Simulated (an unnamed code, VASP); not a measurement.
# One calculation of Pd3I, two programs

Contents of INCAR:

```
PREC = Accurate ; ENCUT = 600
EDIFF = 1E-7 ; ISMEAR = -1
SIGMA = 0.05 ; LREAL = F
LASPH = T ; NELM = 100
ALGO = Normal ; ISIF = 3
LWAVE = F ; LCHARG = F
GGA = PE ; IVDW = 13
IBRION = 2 ; NSW = 60
EDIFFG = -0.01
```

Contents of KPOINTS:

```
regular mesh
0
Gamma
  9 9 9
```

Contents of POSCAR:

```
Pd3I
1.0
   -2.1469490000      2.1469490000      3.8759100000
    2.1469490000     -2.1469490000      3.8759100000
    2.1469490000      2.1469490000     -3.8759100000
I Pd
1 3
Direct
    0.0000000000      0.0000000000      0.0000000000
    0.5000000000      0.5000000000      0.0000000000
    0.2500000000      0.7500000000      0.5000000000
    0.7500000000      0.2500000000      0.5000000000
```

Contents of input.yaml:

```yaml
crystal:
  lattice:
    - [-2.146949, 2.146949, 3.87591]
    - [2.146949, -2.146949, 3.87591]
    - [2.146949, 2.146949, -3.87591]
  atoms:
    - { symbol: I, position: [0.0, 0.0, 0.0] }
    - { symbol: Pd, position: [0.5, 0.5, 0.0] }
    - { symbol: Pd, position: [0.25, 0.75, 0.5] }
    - { symbol: Pd, position: [0.75, 0.25, 0.5] }
hamiltonian:
  xc: pbe
  pseudopotentials: { kind: paw }
  dispersion: d4
kpoints:
  mp_grid: { grid: [9, 9, 9] }
scf:
  occupations: { method: fermi_dirac, width: 0.05 }
output:
  forces: true
  stress: true
  eigenvalues: true
relax:
  f_tol: 0.01
  max_steps: 40
  cell: { stress_tol: 0.05 }
```

Alike in both runs: task relaxation of cell and atoms; functional PBE; dispersion D4; k mesh 9 × 9 × 9; occupations fermi-dirac, width 0.05 eV; no spin polarisation.

|  | VASP | unnamed code |
| --- | --- | --- |
| version | VASP 6.6.1 | unnamed code |
| potentials or method | VASP PAW PBE potentials, release 64 (I, Pd) | unnamed-code PAW |
| plane-wave cutoff (eV) | 600 | 420 |
| valence electrons in the cell | 37 | 71 |

```tsv
	VASP	unnamed code	unnamed code less VASP
gap on the k mesh at the Fermi level, each at its own relaxed structure (eV)	none	none	-
relaxed volume (Å³/atom)	17.12	17.14	+0.019
relaxed length of the cell vector where the two differ most in proportion (Å)	4.854	4.856	+0.0027
```

A gap of «none» marks a metal or a gap that the smearing closes. VASP's potentials hold 37 valence electrons a cell and the unnamed code's 71, so a difference there can come from the potentials and not from the codes.

Neither program's run includes spin-orbit coupling. Noted on the unnamed code's run: the plane-wave basis is chosen anew once the cell has moved, so the energies of steps on either side of that aren't comparable.

How long it took:

- unnamed code: 38 s of wall time on 2 threads of an Arm Neoverse V1, started by `dft run input.yaml --threads 2 --pin off --max-ram 5632MiB --backend cpu --events-out ev --progress --plain --runs-dir out`.

Each run was timed once on a shared host, so it is rough. The unnamed code's time covers its whole relaxation, of 5 steps. The unnamed code was a development build. These times show the scale of the cost.
